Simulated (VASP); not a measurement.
# TaMnN2 (P4/mmm) in VASP: single point with PBE

Aim: the single point of TaMnN2 with PBE.

Everything below comes from runs of VASP 6.6.1. Logs are shortened: lines on timing, memory, paths and dates and some standing lists are left out, and cuts for length are marked.

## Step 1: The cell of the first run

The structure is tetragonal, space group P4/mmm (No. 123). Conventional cell: a = 3.078 Å, b = 3.078 Å, c = 4.262 Å, α = 90.00°, β = 90.00°, γ = 90.00°. Ta (site symmetry 4/mmm) has 6 N at 2.13 to 2.18 Å within 2.8 Å. Within 2.8 Å of Mn (site symmetry 4/mmm) lie 6 N at 2.13 to 2.18 Å. Within 2.8 Å of N (site symmetry 4/mmm) lie 2 Mn at 2.13 Å and 4 Ta at 2.18 Å. Within 2.8 Å of N (site symmetry 4/mmm) lie 2 Ta at 2.13 Å and 4 Mn at 2.18 Å.

The cell was generated, and may not be a known phase.

## Step 2: Single point, PBE, collinear spin, ferromagnetic start

The input, INCAR:

```
ALGO = Normal
EDIFF = 1E-6
ENCUT = 600
GGA = PE
GGA_COMPAT = False
ISIF = 2
ISMEAR = 0
ISPIN = 2
KPAR = 4
LASPH = True
LCHARG = True
LMAXMIX = 4
LORBIT = 11
LREAL = False
LVHAR = True
LWAVE = False
MAGMOM = 0 3.14 0 0
NBANDS = 29
NELM = 200
PREC = Accurate
SIGMA = 0.1
```

The input, KPOINTS:

```
k-points
0
Gamma
  16 16 12
```

The input, POSCAR:

```
TaMnN2
1.0
    3.0779629712      0.0000000000      0.0000000000
    0.0000000000      3.0779629712      0.0000000000
    0.0000000000      0.0000000000      4.2619402767
Ta Mn N
1 1 2
Direct
    0.5000000000      0.5000000000      0.5000000000
    0.0000000000      0.0000000000      0.0000000000
    0.0000000000      0.0000000000      0.5000000000
    0.5000000000      0.5000000000      0.0000000000
```

Potentials or basis: VASP PAW PBE potentials, release 64 (Ta_pv, Mn_pv, N).

Run with:

```console
> cat potpaw_PBE.64/Ta_pv/POTCAR potpaw_PBE.64/Mn_pv/POTCAR potpaw_PBE.64/N/POTCAR > POTCAR
> mpirun -np 4 vasp_std > vasp.out
```

OUTCAR:

```text
EDIFF = 1E-6
   ENCUT = 600
   GGA = PE
   ISIF = 2
   ISMEAR = 0
   ISPIN = 2
   LASPH = True
   LORBIT = 11
   LREAL = False
   NELM = 200
   PREC = Accurate

 ion  position               nearest neighbor table
   1  0.500  0.500  0.500-   4 2.13   4 2.13   3 2.18   3 2.18   3 2.18   3 2.18   2 3.05   2 3.05
                             2 3.05   2 3.05   2 3.05   2 3.05   2 3.05   2 3.05
   2  0.000  0.000  0.000-   3 2.13   3 2.13   4 2.18   4 2.18   4 2.18   4 2.18   1 3.05   1 3.05
                             1 3.05   1 3.05   1 3.05   1 3.05   1 3.05   1 3.05
   3  0.000  0.000  0.500-   2 2.13   2 2.13   1 2.18   1 2.18   1 2.18   1 2.18
   4  0.500  0.500  0.000-   1 2.13   1 2.13   2 2.18   2 2.18   2 2.18   2 2.18

  LATTYP: Found a simple tetragonal cell.
 ALAT       =     3.0779629712
 C/A-ratio  =     1.3846626215

  Lattice vectors:

 A1 = (   3.0779629712,   0.0000000000,   0.0000000000)
 A2 = (   0.0000000000,   3.0779629712,   0.0000000000)
 A3 = (   0.0000000000,   0.0000000000,   4.2619402767)

Analysis of symmetry for initial positions (statically):
=====================================================================
 Subroutine PRICEL returns:
 Original cell was already a primitive cell.

 Routine SETGRP: Setting up the symmetry group for a
 simple tetragonal supercell.

 Subroutine GETGRP returns: Found 16 space group operations
 (whereof 16 operations were pure point group operations)
 out of a pool of 16 trial point group operations.

The static configuration has the point symmetry D_4h.

Analysis of symmetry for dynamics (positions and initial velocities):
=====================================================================
 Subroutine PRICEL returns:
 Original cell was already a primitive cell.

 Routine SETGRP: Setting up the symmetry group for a
 simple tetragonal supercell.

 Subroutine GETGRP returns: Found 16 space group operations
 (whereof 16 operations were pure point group operations)
 out of a pool of 16 trial point group operations.

The dynamic configuration has the point symmetry D_4h.

Analysis of structural, dynamic, and magnetic symmetry:
=====================================================================
 Subroutine PRICEL returns:
 Original cell was already a primitive cell.

 Routine SETGRP: Setting up the symmetry group for a
 simple tetragonal supercell.

 Subroutine GETGRP returns: Found 16 space group operations
 (whereof 16 operations were pure point group operations)
 out of a pool of 16 trial point group operations.

The overall configuration has the point symmetry D_4h.

 Subroutine INISYM returns: Found 16 space group operations
 (whereof 16 operations are pure point group operations),
 and found     1 'primitive' translations

----------------------------------------------------------------------------------------

                                     Primitive cell

  volume of cell :      40.3770

  direct lattice vectors                    reciprocal lattice vectors
     3.077962971  0.000000000  0.000000000     0.324890198  0.000000000  0.000000000
     0.000000000  3.077962971  0.000000000     0.000000000  0.324890198  0.000000000
     0.000000000  0.000000000  4.261940277     0.000000000  0.000000000  0.234634916

  length of vectors
     3.077962971  3.077962971  4.261940277     0.324890198  0.324890198  0.234634916

  position of ions in fractional coordinates (direct lattice)
     0.500000000  0.500000000  0.500000000
     0.000000000  0.000000000  0.000000000
     0.000000000  0.000000000  0.500000000
     0.500000000  0.500000000  0.000000000

  ion indices of the primitive-cell ions
   primitive index   ion index
                 1           1
                 2           2
                 3           3
                 4           4

----------------------------------------------------------------------------------------

 KPOINTS: k-points

Automatic generation of k-mesh.
 Grid dimensions read from file:
 generate k-points for:   16   16   12

 Generating k-lattice:

  Cartesian coordinates                     Fractional coordinates (reciprocal lattice)
     0.020305637  0.000000000  0.000000000     0.062500000  0.000000000  0.000000000
     0.000000000  0.020305637  0.000000000     0.000000000  0.062500000  0.000000000
     0.000000000  0.000000000  0.019552910     0.000000000  0.000000000  0.083333333

  Length of vectors
     0.020305637  0.020305637  0.019552910

  Shift w.r.t. Gamma in fractional coordinates (k-lattice)
     0.000000000  0.000000000  0.000000000

 Subroutine IBZKPT returns following result:
 ===========================================

 Found    315 irreducible k-points:

 Following reciprocal coordinates:
            Coordinates               Weight
  0.000000  0.000000  0.000000      1.000000
  0.062500  0.000000  0.000000      4.000000
  0.125000  0.000000  0.000000      4.000000
  0.187500  0.000000  0.000000      4.000000
  0.250000  0.000000  0.000000      4.000000
  0.312500  0.000000  0.000000      4.000000
[... 16 lines left out ...]
  0.437500  0.125000  0.000000      8.000000
  0.500000  0.125000  0.000000      4.000000
 [... further k-points ...]
   k-points           NKPTS =    315   k-points in BZ     NKDIM =    315   number of bands    NBANDS=     29
   number of dos      NEDOS =    301   number of ions     NIONS =      4
   total plane-waves  NPLWV =  28224
   dimension x,y,z NGX =    28 NGY =   28 NGZ =   36
   dimension x,y,z NGXF=    56 NGYF=   56 NGZF=   72
   ions per type =               1   1   2
   NGX,Y,Z   is equivalent  to a cutoff of  15.12, 15.12, 14.04 a.u.
   NGXF,Y,Z  is equivalent  to a cutoff of  30.25, 30.25, 28.09 a.u.
 SYSTEM =  unknown system
   PREC   = accura    normal or accurate (medium, high low for compatibility)
   ISTART =      0    job   : 0-new  1-cont  2-samecut
   ICHARG =      2    charge: 1-file 2-atom 10-const
   ISPIN  =      2    spin polarized calculation?
   LNONCOLLINEAR =      F non collinear calculations
   LSORBIT =      F    spin-orbit coupling
   LASPH  =      T    aspherical Exc in radial PAW
   ENCUT  =  600.0 eV  44.10 Ry    6.64 a.u.   6.15  6.15  8.51*2*pi/ulx,y,z
   NELM   =    200;   NELMIN=  2; NELMDL= -5     # of ELM steps
   EDIFF  = 0.1E-05   stopping-criterion for ELM
   LREAL  =      F    real-space projection
   EDIFFG = 0.1E-04   stopping-criterion for IOM
   NSW    =      0    number of steps for IOM
   IBRION =     -1    ionic relax: 0-MD 1-quasi-New 2-CG
   NFREE  =      0    steps in history (QN), initial steepest desc. (CG)
   ISIF   =      2    stress and relaxation
   ISYM   =      2    0-nonsym 1-usesym 2-fastsym
   POTIM  = 0.5000    time-step for ionic-motion
   TEBEG  =    0.0;   TEEND  =   0.0 temperature during run
   PSTRESS=    0.0 pullay stress
   NELECT =      34.0000    total number of electrons
   NUPDOWN=      -1.0000    fix difference up-down
   EMIN   =  10.00;   EMAX   =-10.00  energy-range for DOS
   EFERMI =   0.00;   METHOD = LEGACY
   ISMEAR =     0;   SIGMA  =   0.10  broadening in eV -4-tet -1-fermi 0-gaus
   EFERMI_NEDOS =   21; number of points for ismear=-14 and -15
   IALGO  =     38    algorithm
   IMIX   =      4    mixing-type and parameters
     AMIX     =   0.40;   BMIX     =  1.00
     AMIX_MAG =   1.60;   BMIX_MAG =  1.00
  volume/ion in A,a.u.               =      10.09        68.12
  Fermi-wavevector in a.u.,A,eV,Ry     =   1.545930  2.921384 32.516547  2.389899
  Thomas-Fermi vector in A             =   2.651238
   LORBIT       =     11    0 simple, 1 ext, 2 COOP (PROOUT), +10 PAW based schemes
   GGA     = PE    functional components
   LHFCALC =     F    Hartree Fock is set to
   AEXX    =    0.0000 exact exchange contribution
   IVDW    =     0    specifies the selected vdW correction
   LEPSILON=     F    determine dielectric tensor
   LRPA    =     F    only Hartree local field effects (RPA)
 spin polarized calculation
 Gauss-broadening in eV      SIGMA  =   0.10
  energy-cutoff  :      600.00
  volume of cell :       40.38
 maximum number of plane-waves:      1366
 NGX is ok and might be reduce to    28
   NGX = 13   NGY = 13   NGZ = 17

 number of electron      34.0000003 magnetization       3.1326949

 Free energy of the ion-electron system (eV)
  ---------------------------------------------------
  ext. energy  EPLUGINS =         0.00000000
  ---------------------------------------------------
  free energy    TOTEN  =       -40.03683012 eV

  energy without entropy =      -40.02600014  energy(sigma->0) =      -40.03141513

 E-fermi :   9.3807     XC(G=0): -13.1591

 val. band max:        9.3802501065   @ k =   0.3125   0.2500   0.1667
 cond. band min:       9.3878370951   @ k =   0.1250   0.0625   0.3333
 fundamental gap:      0.0075869887
 Fermi energy:         9.3807161806

 spin component 1

 k-point     1 :       0.0000    0.0000    0.0000
  band No.  band energies     occupation
      1     -40.9395      1.00000
      2     -40.8842      1.00000
      3     -40.8842      1.00000
      4     -26.7202      1.00000
      5     -26.5431      1.00000
      6     -26.5431      1.00000
[... 21 lines left out ...]
     28      21.2986      0.00000
     29      21.5694      0.00000

 k-point     2 :       0.0625    0.0000    0.0000
  band No.  band energies     occupation
      1     -40.9393      1.00000
      2     -40.8859      1.00000
      3     -40.8840      1.00000
      4     -26.7185      1.00000
      5     -26.5630      1.00000
      6     -26.5407      1.00000
[... 21 lines left out ...]
     28      21.4288      0.00000
     29      21.5795      0.00000

 k-point     3 :       0.1250    0.0000    0.0000
  band No.  band energies     occupation
      1     -40.9388      1.00000
      2     -40.8908      1.00000
      3     -40.8835      1.00000
      4     -26.7138      1.00000
      5     -26.6190      1.00000
      6     -26.5339      1.00000
[... 638 lines left out ...]
      5     -26.6719      1.00000
      6     -26.5511      1.00000
[... 21 lines left out ...]
     28      19.6909      0.00000
     29      21.4343      0.00000

 k-point    24 :       0.5000    0.1250    0.0000
  band No.  band energies     occupation
      1     -40.9345      1.00000
      2     -40.9282      1.00000
      3     -40.8856      1.00000
      4     -27.0253      1.00000
      5     -26.6703      1.00000
      6     -26.5484      1.00000
[... 21 lines left out ...]
     28      19.6872      0.00000
     29      21.2298      0.00000

 [... further k-points ...]

 spin component 2

 k-point     1 :       0.0000    0.0000    0.0000
  band No.  band energies     occupation
      1     -37.5987      1.00000
      2     -37.3598      1.00000
      3     -37.3598      1.00000
      4     -26.8676      1.00000
      5     -26.6405      1.00000
      6     -26.6405      1.00000
[... 21 lines left out ...]
     28      21.1624      0.00000
     29      21.4747      0.00000

 k-point     2 :       0.0625    0.0000    0.0000
  band No.  band energies     occupation
      1     -37.5985      1.00000
      2     -37.3619      1.00000
      3     -37.3595      1.00000
      4     -26.8659      1.00000
      5     -26.6602      1.00000
      6     -26.6381      1.00000
[... 21 lines left out ...]
     28      21.3008      0.00000
     29      21.4747      0.00000

 k-point     3 :       0.1250    0.0000    0.0000
  band No.  band energies     occupation
      1     -37.5979      1.00000
      2     -37.3678      1.00000
      3     -37.3588      1.00000
      4     -26.8613      1.00000
      5     -26.7162      1.00000
      6     -26.6313      1.00000
[... 638 lines left out ...]
      5     -26.8196      1.00000
      6     -26.6489      1.00000
[... 21 lines left out ...]
     28      20.0713      0.00000
     29      21.4173      0.00000

 k-point    24 :       0.5000    0.1250    0.0000
  band No.  band energies     occupation
      1     -37.5922      1.00000
      2     -37.4133      1.00000
      3     -37.3611      1.00000
      4     -27.1216      1.00000
      5     -26.8179      1.00000
      6     -26.6463      1.00000
[... 21 lines left out ...]
     28      20.0881      0.00000
     29      21.2851      0.00000

 [... further k-points ...]

------------------------ aborting loop because EDIFF is reached ----------------------------------------

  FORCE on cell =-STRESS in cart. coord.  units (eV):
  Direction    XX          YY          ZZ          XY          YZ          ZX
  --------------------------------------------------------------------------------------
  -------------------------------------------------------------------------------------
  Total        0.1156084      0.1156084      0.1276689      0.0000000     -0.0000000     -0.0000000
  in kB        4.5873902      4.5873902      5.0659595      0.0000000     -0.0000000     -0.0000000
  external PRESSURE =       4.7469133 kB  Pullay stress =       0.0000000 kB

 VOLUME and BASIS-vectors are now :
 -----------------------------------------------------------------------------
  energy-cutoff  :      600.00
  volume of cell :       40.38
      direct lattice vectors                 reciprocal lattice vectors
     3.077962971  0.000000000  0.000000000     0.324890198  0.000000000  0.000000000
     0.000000000  3.077962971  0.000000000     0.000000000  0.324890198  0.000000000
     0.000000000  0.000000000  4.261940277     0.000000000  0.000000000  0.234634916

 POSITION                                       TOTAL-FORCE (eV/Angst)
 -----------------------------------------------------------------------------------
      1.53898      1.53898      2.13097         0.000000      0.000000      0.000000
      0.00000      0.00000      0.00000         0.000000      0.000000      0.000000
      0.00000      0.00000      2.13097         0.000000      0.000000      0.000000
      1.53898      1.53898      0.00000         0.000000      0.000000      0.000000
 -----------------------------------------------------------------------------------
    total drift:                               -0.000000      0.000000      0.000000

  FREE ENERGIE OF THE ION-ELECTRON SYSTEM (eV)
  ---------------------------------------------------
  free  energy   TOTEN  =       -40.0368301150 eV

  energy  without entropy=      -40.0260001404  energy(sigma->0) =      -40.03141513

 total charge

# of ion       s       p       d       tot
------------------------------------------
    1        0.302   6.259   2.313   8.874
    2        0.249   6.270   5.111  11.630
    3        1.236   2.510   0.000   3.746
    4        1.246   2.457   0.000   3.703
--------------------------------------------------
tot          3.032  17.496   7.425  27.952

 magnetization (x)

# of ion       s       p       d       tot
------------------------------------------
    1        0.002  -0.002  -0.170  -0.171
    2        0.027   0.026   3.166   3.220
    3        0.008  -0.000   0.000   0.008
    4        0.020   0.023   0.000   0.043
--------------------------------------------------
tot          0.058   0.047   2.995   3.100
```

Run time: 2.9 min. Hardware: 4 MPI ranks of Intel Xeon Platinum 8375C at 2.90GHz (Ice Lake), shared host; peak memory 0.73 GiB.

Results:

```yaml
Free_energy: -40.0368 eV
Pressure: 0.5 GPa
Net_moment: 3.13 μB per cell
Site_moments: Ta -0.17; Mn +3.22; N +0.01, +0.04 μB
Valence_electrons_inside_the_program's_atomic_spheres: Ta 8.87; Mn 11.63; N 3.75, 3.70
```

Caveat: spin-orbit coupling is left out, which moves the levels of the heavy elements; a cell with one magnetic atom can't hold antiferromagnetic order, which such compounds often take. With open d or f shells a metallic result of PBE can be an artefact of self-interaction; +U or a hybrid may open a gap.
